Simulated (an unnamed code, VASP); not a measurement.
Zr2F3 in VASP and in the unnamed code

```xyz
5
Lattice="3.5332 2.0399 2.0180 -3.5332 2.0399 2.0180 0.0000 -4.0798 2.0180" Properties=species:S:1:pos:R:3 pbc="T T T"
Zr    0.0000    0.0000    4.4455
Zr    0.0000    0.0000    1.6085
F     0.0000   -2.0399    1.0090
F     1.7666    1.0199    1.0090
F    -1.7666    1.0199    1.0090
```

Alike in both runs: functional PBE; k mesh 6 × 6 × 6; occupations gaussian, width 0.1 eV; no spin polarisation.

The unnamed code relaxed the structure, and its values are those at the end. VASP's run is a single point on that final structure, the one shown.

|  | VASP | unnamed code |
| --- | --- | --- |
| version | VASP 6.6.1 | unnamed code |
| potentials or method | VASP PAW PBE potentials, release 64 (Zr_sv, F) | scalar-relativistic, plane waves, PAW |
| plane-wave cutoff (eV) | 520 | 420 |
| valence electrons in the cell | 45 | 45 |

The unnamed code gave:

```
gap on the k mesh at the Fermi level (eV) : none
pressure (GPa)                            : 0.2
rms of the force components (eV/Å)        : 0.008
```

Estimate VASP's values.

gap on the k mesh at the Fermi level (eV): none; pressure (GPa): 0.2; rms of the force components (eV/Å): 0.013.

A gap of «none» marks a metal or a gap that the smearing closes. The functional is the same, so the differences come from potentials, cutoffs and numerics.

How long it took:

- unnamed code: 5.4 min of wall time on 1 thread of an Intel Xeon at 2.5 GHz (Skylake/Cascade Lake), started by `dft run input.yaml --threads 1 --pin off --max-ram 2560MiB --backend cpu --events-out ev --progress --plain --runs-dir out`.

Each time is that of a single run on a shared host, so it is rough. The unnamed code's time covers its whole relaxation, of 32 steps. The unnamed code was a development build.
